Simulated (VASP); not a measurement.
LuBr:

```
Lu Br
1.0
     3.60687    0.00000    0.00000
    -1.80344    3.12364    0.00000
     0.00000    0.00000    9.87175
Lu Br
2 2
Cartesian
  0.0000 2.0824 3.2675
  1.8034 1.0412 8.2033
  0.0000 2.0824 0.4345
  1.8034 1.0412 5.3703
```

Base run:

| Item | Value |
| --- | --- |
| Program | VASP 6.6.1 |
| Functional | PBE |
| Potentials or basis | VASP PAW PBE potentials, release 64 (Lu, Br) |
| Cutoff | 600 eV |
| k mesh | 6 × 6 × 2 |
| Occupations | fermi-dirac, width 0.05 eV |
| Spin | no spin polarisation |

Its results: band gap on the k mesh zero (bands 32 and 33 overlap by 0.19 eV); pressure 0.2 GPa; largest force 0.008 eV/Å.

After a change of settings the same cell gave: band gap on the k mesh zero (bands 32 and 33 overlap by 0.20 eV); pressure 1.1 GPa; largest force 0.102 eV/Å. Which change was it?
A. k mesh from 6 × 6 × 2 to 3 × 3 × 1
B. k mesh from 6 × 6 × 2 to 4 × 4 × 2
C. k mesh from 6 × 6 × 2 to 5 × 5 × 2

A.

Caveats: some runs use coarse meshes; spin-orbit coupling is left out, which moves the levels of the heavy elements.

Time and hardware: 4 timed runs behind this (PBE single point; inputs of 4 atoms) needed 34 s to 1.9 min of wall time each, on one MPI rank of Intel Xeon (Emerald Rapids) or Intel Xeon 8481C. Launch command: `mpirun -np 1 vasp_std > vasp.out`. The hosts were shared with other jobs, which can slow a run.
